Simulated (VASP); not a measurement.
Here is a VASP 6.6.1 calculation.

Contents of INCAR:

```
PREC = Accurate
ENCUT = 500
EDIFF = 1E-6
ISMEAR = 0
SIGMA = 0.2
LREAL = False
LASPH = True
NELM = 120
ALGO = Normal
ISIF = 2
LWAVE = False
LCHARG = False
GGA = PE
NBANDS = 32
GGA_COMPAT = False
```

Contents of KPOINTS:

```
Automatic mesh
0
Gamma
  3 3 4
```

Contents of POSCAR:

```
Cd3Te2
1.0
    5.9969922411      0.0000000000      0.0000000000
    0.0000000000      5.9969922411      0.0000000000
    0.0000000000      0.0000000000      5.6865659954
Cd Te
3 2
Direct
    0.5000000000      0.0000000000      0.0000000000
    0.0000000000      0.5000000000      0.0000000000
    0.0000000000      0.0000000000      0.5000000000
    0.5000000000      0.0000000000      0.5000000000
    0.0000000000      0.5000000000      0.5000000000
```

Potentials or basis: VASP PAW PBE potentials, release 64 (Cd, Te).

Run with:

```console
$ cat potpaw_PBE.64/Cd/POTCAR potpaw_PBE.64/Te/POTCAR > POTCAR
$ mpirun -np 1 vasp_std > vasp.out
```

(1) What does it give for the band gap on the k mesh?

(2) Estimate the pressure.

## Answers

(1) zero (bands 24 and 25 overlap by 1.91 eV).

(2) 0.1 GPa.

Caveat: spin-orbit coupling is left out, which moves the levels of the heavy elements.

The PBE single point behind this (5 atoms in its input) took 78 s of wall time on one MPI rank of Intel Xeon (Emerald Rapids). The host was shared with other jobs, which can slow a run.
